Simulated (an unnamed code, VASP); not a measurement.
TaAgS2 in VASP and in the unnamed code

File INCAR:

```
  ALGO = Normal
  EDIFF = 1E-6
  EDIFFG = -0.04
  ENCUT = 600
  GGA = PE
  IBRION = 2
  ISIF = 3
  ISMEAR = 0
  LASPH = True
  LCHARG = False
  LREAL = False
  LWAVE = False
  NELM = 100
  NSW = 90
  PREC = Accurate
  SIGMA = 0.1
```

The input KPOINTS:

```
k-points
0
Gamma
  4 4 4
```

The input POSCAR:

```
TaAgS2
1.0
    4.2890565400      0.0000000000      0.0000000000
    0.0000000000      4.2890565400      0.0000000000
    0.0000000000      0.0000000000      6.0656419300
Ta Ag S
1 1 2
Direct
    0.0000000000      0.0000000000      0.0000000000
    0.5000000000      0.5000000000      0.5000000000
    0.5000000000      0.0000000000      0.7500000000
    0.0000000000      0.5000000000      0.2500000000
```

Input for the unnamed code:

```yaml
crystal:
  lattice:
    - [4.28905654, 0.0, 0.0]
    - [0.0, 4.28905654, 0.0]
    - [0.0, 0.0, 6.06564193]
  atoms:
    - { symbol: Ta, position: [0.0, 0.0, 0.0] }
    - { symbol: Ag, position: [0.5, 0.5, 0.5] }
    - { symbol: S, position: [0.5, 0.0, 0.75] }
    - { symbol: S, position: [0.0, 0.5, 0.25] }
basis:
  ecutwfc: 420
kpoints:
  mp_grid: { grid: [4, 4, 4] }
hamiltonian:
  xc: pbe
scf:
  occupations: { method: gaussian, width: 0.1 }
  lower_state_search: "off"
output:
  forces: true
  stress: true
  eigenvalues: true
relax:
  adjacent_minimum: "off"
  f_tol: 0.04
  max_steps: 70
  cell: { stress_tol: 0.4 }
```

Change from the starting cell: ordered mixture with vacancies on the cation sites of antifluorite (P-4m2, No. 115).

Alike in both runs: task relaxation of cell and atoms; functional PBE; k mesh 4 × 4 × 4; occupations gaussian, width 0.1 eV; no spin polarisation.

```csv
,VASP,unnamed code
version,VASP 6.6.1,unnamed code
potentials or method,"VASP PAW PBE potentials, release 64 (Ta_pv, Ag, S), cutoff 600 eV","scalar-relativistic, plane waves, PAW"
valence electrons in the cell,34,44
```

```csv
,VASP,unnamed code,unnamed code less VASP
"gap on the k mesh at the Fermi level, each at its own relaxed structure (eV)",none,none,-
relaxed volume (Å³/atom),21.31,21.38,+0.074
relaxed cell length with the largest relative difference (Å),7.235,7.205,-0.0303
```

A gap of «none» marks a metal or a gap that the smearing closes. VASP's potentials hold 34 valence electrons a cell and the unnamed code's 44, so a difference there can come from the potentials and not from the codes.

The k mesh is coarse, so the values compare programs but aren't converged. Neither program's run includes spin-orbit coupling. Noted on VASP's run: the volume moved by over 15 %.

Cost of the runs:

|  | VASP | unnamed code |
| --- | --- | --- |
| wall time | not given | 96 s |
| run on | 1 core | 1 thread |
| processor | Intel Xeon Platinum 8488C (Sapphire Rapids) | Arm Neoverse V2 |
| launch command | `mpirun -np 1 vasp_std > vasp.out` | `dft run input.yaml --threads 1 --pin off --max-ram 2048MiB --backend cpu --events-out ev --progress --plain --runs-dir out` |

Each time is that of a single run on a host shared with other jobs, which can slow it. The unnamed code's time covers its whole relaxation, of 17 steps. The unnamed code was a development build. These times show the scale of the cost.
